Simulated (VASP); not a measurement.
Runs of VASP 6.6.1 on Y. The structure is that of space group Fm-3m (No. 225), or close to it. The cells are those of the table. This isn't the form of Y at room conditions, which is hcp.

```tsv
cell	k mesh	gap on the mesh (eV)	pressure (GPa)	moment (μB)
a = 3.508 Å, angles 60.0°, 1 atom	17 × 17 × 17	none	(b)	0.00
a = 3.701 Å, angles 60.0°, 1 atom	12 × 12 × 12	none	-2.4	0.00
a = 3.558 Å, angles 60.0°, 1 atom	17 × 17 × 17	none	1.7	0.00
a = 3.746 Å, angles 60.0°, 1 atom	17 × 17 × 17	none	(a)	0.01
a = 3.746 Å, angles 60.0°, 1 atom	12 × 12 × 12	none	-3.4	0.01
a = 3.654 Å, angles 60.0°, 1 atom	12 × 12 × 12	none	-1.2	0.00
a = 3.607 Å, angles 60.0°, 1 atom	12 × 12 × 12	none	0.1	0.00
a = 3.607 Å, angles 60.0°, 1 atom	17 × 17 × 17	none	0.1	0.00
```

Alike in all rows: task single point; level r2SCAN; potentials or basis VASP PAW PBE potentials, release 64 (Y_sv); spin collinear; cutoff (eV) 520; smearing fermi-dirac 0.05 eV.

Task: Estimate the missing entries.

Result: (a) -3.5; (b) 3.6.

Caveats: the PAW data sets were made with another functional, which shifts forces and pressure a little; the cell stands under tension (at least some runs); the cell stands under pressure (at least some runs).

A k mesh can miss the band edges, and the runs leave out spin-orbit coupling on Y.

A gap of «none» marks levels without a gap at the run's occupations.

Run times: 8 timed runs behind this (r2SCAN single point) took 2.3 to 19 min of wall time each (median 4.3 min), on one MPI rank of various AMD EPYC and Intel Xeon processors. Launch command: `mpirun -np 1 vasp_std > vasp.out`. The hosts were shared with other jobs, which can slow a run.
